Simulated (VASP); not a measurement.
Here is a VASP 6.6.1 calculation.

The input POSCAR:

```
Mn
1.0
   -1.3984523333      1.3984523333      1.3984523333
    1.3984523333     -1.3984523333      1.3984523333
    1.3984523333      1.3984523333     -1.3984523333
Mn
1
Direct
    0.0000000000      0.0000000000      0.0000000000
```

INCAR.step1

```
SYSTEM = Mn
ALGO = Normal
EDIFF = 1E-4
ENCUT = 520
GGA = PE
ISMEAR = -1
LASPH = .TRUE.
LCHARG = .FALSE.
LREAL = .FALSE.
LWAVE = .TRUE.
NBANDS = 12
NELM = 60
PREC = Accurate
SIGMA = 0.1
```

File INCAR.step2:

```
SYSTEM = Mn
ALGO = Normal
EDIFF = 1E-7
ENCUT = 520
ISIF = 2
ISMEAR = -1
ISTART = 1
LASPH = .TRUE.
LCHARG = .FALSE.
LMIXTAU = .TRUE.
LREAL = .FALSE.
LWAVE = .FALSE.
METAGGA = R2SCAN
NBANDS = 12
NELM = 60
PREC = Accurate
SIGMA = 0.1
```

KPOINTS

```
k-points
0
G
  18 18 18
  0 0 0
```

Potentials or basis: VASP PAW PBE potentials, release 64 (Mn_pv).

Launch:

```console
$ cat potpaw_PBE.64/Mn_pv/POTCAR > POTCAR
$ cp INCAR.step1 INCAR
$ mpirun -np 1 vasp_std > vasp.out
$ cp INCAR.step2 INCAR
$ mpirun -np 1 vasp_std > vasp.out
```

(1) Estimate the band gap on the k mesh.

(2) Predict the pressure.

## Answers

(1) zero (an odd number of electrons rules out a gap without spin polarisation).

(2) -10.6 GPa.

Caveat: the cell stands under tension; the PAW data sets were made with another functional, which shifts forces and pressure a little; the run has no spin polarisation.

Cost: the r2SCAN single point behind this took 2.3 min on one MPI rank of Intel Xeon 8259CL. The host was shared with other jobs, which can slow a run.
